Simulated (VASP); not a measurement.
# AsAuI6 in VASP: settings compared

The runs below take AsAuI6 through single point, with r2SCAN+rVV10, PBEsol.

Everything below comes from runs of VASP 6.6.1. Logs are shortened: lines on timing, memory, paths and dates and some standing lists are left out, and cuts for length are marked.

## 1. The cell of the first run

Symmetry: R-3m, No. 166, trigonal system. Conventional cell: a = 13.154 Å, b = 13.154 Å, c = 7.077 Å, α = 90.00°, β = 90.00°, γ = 120.00°. As (site symmetry -3m) has 6 I at 2.89 Å and 2 Au at 3.54 Å within 3.8 Å. Within 3.7 Å of Au (site symmetry -3m) lie 6 I at 2.84 Å and 2 As at 3.54 Å. Within 3.7 Å of I (site symmetry m) lie 1 Au at 2.84 Å and 1 As at 2.89 Å and 1 I at 3.34 Å.

## 2. Single point, r2SCAN+rVV10

POSCAR reads:

```
AsAuI6
1.0
    6.5769636865      3.7972117560      2.3588404882
   -6.5769636865      3.7972117560      2.3588404882
    0.0000000000     -7.5944235085      2.3588404936
As Au I
1 1 6
Direct
    0.5000000000      0.5000000000      0.5000000000
    0.0000000000      0.0000000000      0.0000000000
    1.0469884967      0.3433138318      0.3433138318
    0.3433138318      1.0469884967      0.3433138318
    0.3433138318      0.3433138318      1.0469884967
   -0.0469884967      0.6566861682      0.6566861682
    0.6566861682     -0.0469884967      0.6566861682
    0.6566861682      0.6566861682     -0.0469884967
```

INCAR.step1 reads:

```
SYSTEM = AsAuI6
  PREC = Accurate
  ENCUT = 520
  ISMEAR = -1
  SIGMA = 0.03
  LREAL = .FALSE.
  LASPH = .TRUE.
  NELM = 60
  NBANDS = 39
  GGA = PE
  ALGO = Normal
  EDIFF = 1E-4
  LWAVE = .TRUE.
  LCHARG = .FALSE.
```

INCAR.step2 reads:

```
SYSTEM = AsAuI6
  PREC = Accurate
  ENCUT = 520
  EDIFF = 1E-7
  ISMEAR = -1
  SIGMA = 0.03
  LREAL = .FALSE.
  LASPH = .TRUE.
  NELM = 60
  ALGO = Normal
  ISIF = 2
  LWAVE = .FALSE.
  LCHARG = .FALSE.
  METAGGA = R2SCAN
  LMIXTAU = .TRUE.
  LUSE_VDW = .TRUE.
  IVDW_NL = 2
  BPARAM = 11.95
  CPARAM = 0.0093
  NBANDS = 39
  ISTART = 1
```

KPOINTS reads:

```
regular mesh
0
G
  4 4 4
  0 0 0
```

Potentials or basis: VASP PAW PBE potentials, release 64 (As, Au, I).

Run with:

```bash
> cat potpaw_PBE.64/As/POTCAR potpaw_PBE.64/Au/POTCAR potpaw_PBE.64/I/POTCAR > POTCAR
> cp INCAR.step1 INCAR
> mpirun -np 1 vasp_std > vasp.out
> cp INCAR.step2 INCAR
> mpirun -np 1 vasp_std > vasp.out
```

OUTCAR:

```text
SYSTEM = AsAuI6
   PREC = Accurate
   ENCUT = 520
   EDIFF = 1E-7
   ISMEAR = -1
   LREAL = .FALSE.
   LASPH = .TRUE.
   NELM = 60
   ISIF = 2
   METAGGA = R2SCAN
   IVDW_NL = 2
   BPARAM = 11.95
   ISTART = 1

 ion  position               nearest neighbor table
   1  0.500  0.500  0.500-   5 2.89   8 2.89   3 2.89   6 2.89   7 2.89   4 2.89
   2  0.000  0.000  0.000-   3 2.84   4 2.84   6 2.84   7 2.84   5 2.84   8 2.84
   3  0.047  0.343  0.343-   2 2.84   1 2.89   6 3.34
   4  0.343  0.047  0.343-   2 2.84   1 2.89   7 3.34
   5  0.343  0.343  0.047-   2 2.84   1 2.89   8 3.34
   6  0.953  0.657  0.657-   2 2.84   1 2.89   3 3.34
   7  0.657  0.953  0.657-   2 2.84   1 2.89   4 3.34
   8  0.657  0.657  0.953-   2 2.84   1 2.89   5 3.34

  LATTYP: Found a trigonal (rhomboedric) cell.
 ALAT       =     7.9523202213
 COS(alpha) =    -0.3680222599

  Lattice vectors:

 A1 = (   6.5769636865,   3.7972117560,   2.3588404882)
 A2 = (  -6.5769636865,   3.7972117560,   2.3588404882)
 A3 = (   0.0000000000,  -7.5944235085,   2.3588404936)

Analysis of symmetry for initial positions (statically):
=====================================================================
 Subroutine PRICEL returns:
 Original cell was already a primitive cell.

 Routine SETGRP: Setting up the symmetry group for a
 trigonal (rhombohedral) supercell.

 Subroutine GETGRP returns: Found 12 space group operations
 (whereof 12 operations were pure point group operations)
 out of a pool of 12 trial point group operations.

The static configuration has the point symmetry D_3d.

Analysis of symmetry for dynamics (positions and initial velocities):
=====================================================================
 Subroutine PRICEL returns:
 Original cell was already a primitive cell.

 Routine SETGRP: Setting up the symmetry group for a
 trigonal (rhombohedral) supercell.

 Subroutine GETGRP returns: Found 12 space group operations
 (whereof 12 operations were pure point group operations)
 out of a pool of 12 trial point group operations.

The dynamic configuration has the point symmetry D_3d.

 Subroutine INISYM returns: Found 12 space group operations
 (whereof 12 operations are pure point group operations),
 and found     1 'primitive' translations

----------------------------------------------------------------------------------------

                                     Primitive cell

  volume of cell :     353.4598

  direct lattice vectors                    reciprocal lattice vectors
     6.576963687  3.797211756  2.358840488     0.076022922  0.043891855  0.141312367
    -6.576963687  3.797211756  2.358840488    -0.076022922  0.043891855  0.141312367
     0.000000000 -7.594423509  2.358840494     0.000000000 -0.087783709  0.141312367

  length of vectors
     7.952320221  7.952320221  7.952320221     0.166358543  0.166358543  0.166358543

  position of ions in fractional coordinates (direct lattice)
     0.500000000  0.500000000  0.500000000
     0.000000000  0.000000000  0.000000000
     0.046988497  0.343313832  0.343313832
     0.343313832  0.046988497  0.343313832
     0.343313832  0.343313832  0.046988497
     0.953011503  0.656686168  0.656686168
     0.656686168  0.953011503  0.656686168
     0.656686168  0.656686168  0.953011503

  ion indices of the primitive-cell ions
   primitive index   ion index
                 1           1
                 2           2
                 3           3
                 4           4
                 5           5
                 6           6
                 7           7
                 8           8

----------------------------------------------------------------------------------------

 KPOINTS: regular mesh

Automatic generation of k-mesh.
 Grid dimensions read from file:
 generate k-points for:    4    4    4

 Generating k-lattice:

  Cartesian coordinates                     Fractional coordinates (reciprocal lattice)
     0.019005731  0.010972964  0.035328092     0.250000000  0.000000000  0.000000000
    -0.019005731  0.010972964  0.035328092     0.000000000  0.250000000  0.000000000
     0.000000000 -0.021945927  0.035328092     0.000000000  0.000000000  0.250000000

  Length of vectors
     0.041589636  0.041589636  0.041589636

  Shift w.r.t. Gamma in fractional coordinates (k-lattice)
     0.000000000  0.000000000  0.000000000

 Subroutine IBZKPT returns following result:
 ===========================================

 Found     13 irreducible k-points:

 Following reciprocal coordinates:
            Coordinates               Weight
  0.000000  0.000000  0.000000      1.000000
  0.250000  0.000000  0.000000      6.000000
  0.500000  0.000000  0.000000      3.000000
  0.250000  0.250000  0.000000      6.000000
  0.500000  0.250000  0.000000     12.000000
 -0.250000  0.250000  0.000000      6.000000
  0.500000  0.500000  0.000000      3.000000
  0.250000  0.250000  0.250000      2.000000
  0.500000  0.250000  0.250000      6.000000
 -0.250000  0.250000  0.250000      6.000000
  0.500000  0.500000  0.250000      6.000000
 -0.250000  0.500000  0.250000      6.000000
  0.500000  0.500000  0.500000      1.000000
   k-points           NKPTS =     13   k-points in BZ     NKDIM =     13   number of bands    NBANDS=     39
   number of dos      NEDOS =    301   number of ions     NIONS =      8
   total plane-waves  NPLWV = 216000
   dimension x,y,z NGX =    60 NGY =   60 NGZ =   60
   dimension x,y,z NGXF=   120 NGYF=  120 NGZF=  120
   ions per type =               1   1   6
   NGX,Y,Z   is equivalent  to a cutoff of  12.54, 12.54, 12.54 a.u.
   NGXF,Y,Z  is equivalent  to a cutoff of  25.09, 25.09, 25.09 a.u.
 SYSTEM =  AsAuI6
   PREC   = accura    normal or accurate (medium, high low for compatibility)
   ISTART =      1    job   : 0-new  1-cont  2-samecut
   ICHARG =      0    charge: 1-file 2-atom 10-const
   ISPIN  =      1    spin polarized calculation?
   LNONCOLLINEAR =      F non collinear calculations
   LSORBIT =      F    spin-orbit coupling
   LASPH  =      T    aspherical Exc in radial PAW
   ENCUT  =  520.0 eV  38.22 Ry    6.18 a.u.  14.79 14.79 14.79*2*pi/ulx,y,z
   NELM   =     60;   NELMIN=  2; NELMDL=  0     # of ELM steps
   EDIFF  = 0.1E-06   stopping-criterion for ELM
   LREAL  =      F    real-space projection
   EDIFFG = 0.1E-05   stopping-criterion for IOM
   NSW    =      0    number of steps for IOM
   IBRION =     -1    ionic relax: 0-MD 1-quasi-New 2-CG
   NFREE  =      0    steps in history (QN), initial steepest desc. (CG)
   ISIF   =      2    stress and relaxation
   ISYM   =      2    0-nonsym 1-usesym 2-fastsym
   POTIM  = 0.5000    time-step for ionic-motion
   TEBEG  =    0.0;   TEEND  =   0.0 temperature during run
   PSTRESS=    0.0 pullay stress
   NELECT =      58.0000    total number of electrons
   NUPDOWN=      -1.0000    fix difference up-down
   EMIN   =  10.00;   EMAX   =-10.00  energy-range for DOS
   EFERMI =   0.00;   METHOD = LEGACY
   ISMEAR =    -1;   SIGMA  =   0.03  broadening in eV -4-tet -1-fermi 0-gaus
   EFERMI_NEDOS =   21; number of points for ismear=-14 and -15
   IALGO  =     38    algorithm
   IMIX   =      4    mixing-type and parameters
     AMIX     =   0.40;   BMIX     =  1.00
     AMIX_MAG =   1.60;   BMIX_MAG =  1.00
  volume/ion in A,a.u.               =      44.18       298.16
  Fermi-wavevector in a.u.,A,eV,Ry     =   0.896267  1.693699 10.929489  0.803295
  Thomas-Fermi vector in A             =   2.018704
   LORBIT       =      0    0 simple, 1 ext, 2 COOP (PROOUT), +10 PAW based schemes
   METAGGA = R2SCAN    functional components
   LHFCALC =     F    Hartree Fock is set to
   AEXX    =    0.0000 exact exchange contribution
   IVDW_NL    =     2    kernel type
   BPARAM     =11.9500
   IVDW    =     0    specifies the selected vdW correction
   LEPSILON=     F    determine dielectric tensor
   LRPA    =     F    only Hartree local field effects (RPA)
 non-spin polarized calculation
  energy-cutoff  :      520.00
  volume of cell :      353.46
 maximum number of plane-waves:      9542
   NGX = 29   NGY = 29   NGZ = 29

 number of electron      58.0000000 magnetization

 Free energy of the ion-electron system (eV)
  ---------------------------------------------------
  ext. energy  EPLUGINS =         0.00000000
  ---------------------------------------------------
  free energy    TOTEN  =      -210.91582306 eV

  energy without entropy =     -210.89818319  energy(sigma->0) =     -210.90700312

 E-fermi :   1.8614     XC(G=0):  -7.8965

 val. band max:        1.8547514571   @ k =   0.2500   0.0000   0.0000
 cond. band min:       1.8667576338   @ k =  -0.2500   0.2500   0.0000
 fundamental gap:      0.0120061767
 Fermi energy:         1.8614272840

 k-point     1 :       0.0000    0.0000    0.0000
  band No.  band energies     occupation
      1     -12.5248      2.00000
      2     -11.1569      2.00000
      3     -11.1569      2.00000
      4     -10.9516      2.00000
      5     -10.8437      2.00000
      6     -10.8437      2.00000
[... 31 lines left out ...]
     38       8.5639      0.00000
     39       8.5641      0.00000

 k-point     2 :       0.2500    0.0000    0.0000
  band No.  band energies     occupation
      1     -12.4112      2.00000
      2     -11.3259      2.00000
      3     -11.1752      2.00000
      4     -11.0280      2.00000
      5     -10.8514      2.00000
      6     -10.8270      2.00000
[... 451 lines left out ...]
     38       7.7737      0.00000
     39       8.2109      0.00000

 k-point    13 :       0.5000    0.5000    0.5000
  band No.  band energies     occupation
      1     -12.0545      2.00000
      2     -11.7184      2.00000
      3     -11.3286      2.00000
      4     -11.3286      2.00000
      5     -10.6877      2.00000
      6     -10.6877      2.00000
[... 31 lines left out ...]
     38       7.9933      0.00000
     39       7.9933      0.00000

------------------------ aborting loop because EDIFF is reached ----------------------------------------

  FORCE on cell =-STRESS in cart. coord.  units (eV):
  Direction    XX          YY          ZZ          XY          YZ          ZX
  --------------------------------------------------------------------------------------
  -------------------------------------------------------------------------------------
  Total        0.1637452      0.1637452      0.1439125      0.0000000     -0.0000000      0.0000000
  in kB        0.7422310      0.7422310      0.6523324      0.0000000     -0.0000000      0.0000000
  external PRESSURE =       0.7122648 kB  Pullay stress =       0.0000000 kB

 VOLUME and BASIS-vectors are now :
 -----------------------------------------------------------------------------
  energy-cutoff  :      520.00
  volume of cell :      353.46
      direct lattice vectors                 reciprocal lattice vectors
     6.576963687  3.797211756  2.358840488     0.076022922  0.043891855  0.141312367
    -6.576963687  3.797211756  2.358840488    -0.076022922  0.043891855  0.141312367
     0.000000000 -7.594423509  2.358840494     0.000000000 -0.087783709  0.141312367

 POSITION                                       TOTAL-FORCE (eV/Angst)
 -----------------------------------------------------------------------------------
      0.00000      0.00000      3.53826         0.000000      0.000000      0.000000
      0.00000      0.00000      0.00000         0.000000     -0.000000      0.000000
     -1.94892     -1.12521      1.73048        -0.008618     -0.004976      0.005498
      1.94892     -1.12521      1.73048         0.008618     -0.004976      0.005498
      0.00000      2.25042      1.73048         0.000000      0.009951      0.005498
      1.94892      1.12521      5.34604         0.008618      0.004976     -0.005498
     -1.94892      1.12521      5.34604        -0.008618      0.004976     -0.005498
      0.00000     -2.25042      5.34604         0.000000     -0.009951     -0.005498
 -----------------------------------------------------------------------------------
    total drift:                                0.000000      0.000000     -0.000000

  FREE ENERGIE OF THE ION-ELECTRON SYSTEM (eV)
  ---------------------------------------------------
  free  energy   TOTEN  =      -210.9158230557 eV

  energy  without entropy=     -210.8981831855  energy(sigma->0) =     -210.90700312
```

Wall time 48 min (1 thread of Intel Xeon 8259CL, shared host); peak memory 1.4 GiB.

Results:

- Free energy: -210.9158 eV
- Pressure: 0.1 GPa
- Largest force: 0.011 eV/Å
- Band gap on the k mesh: zero (bands 29 and 30 overlap by 1.71 eV)

Forces in eV/Å, atoms in the order of the input:
```
As   0.000  0.000  0.000
Au   0.000  0.000  0.000
I   -0.009 -0.005  0.005
I    0.009 -0.005  0.005
I    0.000  0.010  0.005
I    0.009  0.005 -0.005
I   -0.009  0.005 -0.005
I    0.000 -0.010 -0.005
```

Caveat: the PAW data sets were made with another functional, which shifts forces and pressure a little; spin-orbit coupling is left out, which moves the levels of the heavy elements.

## 3. Single point, PBEsol

This run uses another cell than the first one, of 43.47 Å³/atom.

INCAR reads:

```
PREC     = Accurate       # precision mode
ENCUT    = 520            # plane-wave cutoff, eV
EDIFF    = 1E-7           # SCF threshold, eV
ISMEAR   = -1             # smearing method
SIGMA    = 0.05           # smearing width, eV
LREAL    = F              # projectors in reciprocal space
LASPH    = T              # aspherical terms in the spheres
NELM     = 100            # most SCF steps
ALGO     = Normal         # electronic algorithm
ISIF     = 2              # what is computed and relaxed
LWAVE    = F              # write WAVECAR
LCHARG   = F              # write CHGCAR
GGA      = PS             # functional
NBANDS   = 39             # bands
```

KPOINTS reads:

```
regular mesh
0
Gamma
  4 4 4
```

POSCAR reads:

```
AsAuI6
1.0
    6.5357081925      3.7873909346      2.3578818686
   -6.5135421161      3.7637125475      2.3348703403
   -0.0098319763     -7.5593562373      2.3599942911
As Au I
1 1 6
Direct
    0.4976362488      0.4948114709      0.4993398005
   -0.0023818506     -0.0052178514     -0.0007394115
    1.0467979968      0.3403830114      0.3439625380
    0.3411610649      1.0413535131      0.3426267093
    0.3428166762      0.3404648795      1.0488402047
   -0.0516805414      0.6490944475      0.6544579256
    0.6539835364     -0.0518958470      0.6558351138
    0.6523475694      0.6489716420     -0.0504213800
```

Potentials or basis: VASP PAW PBE potentials, release 64 (As, Au, I).

Run with:

```bash
> cat potpaw_PBE.64/As/POTCAR potpaw_PBE.64/Au/POTCAR potpaw_PBE.64/I/POTCAR > POTCAR
> mpirun -np 1 vasp_std > vasp.out
```

Wall time 19 min (1 thread of Intel Xeon 8259CL, shared host); peak memory 0.79 GiB.

The run converged. Its results:

```
Free energy            : -19.8557 eV
Pressure               : 0.0 GPa
Largest force          : 0.011 eV/Å
Band gap on the k mesh : zero (bands 29 and 30 overlap by 1.66 eV)
```

Forces on the atoms (eV/Å):
```
As   0.000  0.001 -0.003
Au   0.000  0.000  0.000
I   -0.002 -0.001 -0.009
I    0.001 -0.001 -0.010
I   -0.001  0.001 -0.009
I    0.002  0.000  0.010
I   -0.002  0.001  0.011
I    0.001 -0.003  0.010
```

Levels at points of the mesh, in eV from the Fermi level:
```csv
k point,band 27,band 28,band 29,band 30,band 31,band 32
"(0.00, 0.00, 0.00)",-1.07,-0.90,-0.89,-0.76,1.54,1.55
"(0.50, 0.00, 0.00)",-1.12,-1.07,-0.69,0.48,1.22,1.79
"(0.00, 0.50, 0.00)",-1.12,-1.08,-0.70,0.47,1.22,1.80
"(0.50, 0.50, 0.00)",-1.10,-1.07,-0.49,0.84,1.70,1.99
"(0.00, 0.00, 0.50)",-1.12,-1.07,-0.69,0.48,1.22,1.79
"(0.50, 0.00, 0.50)",-1.11,-1.06,-0.51,0.84,1.68,1.99
"(0.00, 0.50, 0.50)",-1.10,-1.07,-0.49,0.84,1.69,1.99
"(0.50, 0.50, 0.50)",-1.04,-1.03,-1.02,-1.01,1.80,1.96
```

Caveat: the PAW data sets were made with another functional, which shifts forces and pressure a little; spin-orbit coupling is left out, which moves the levels of the heavy elements.
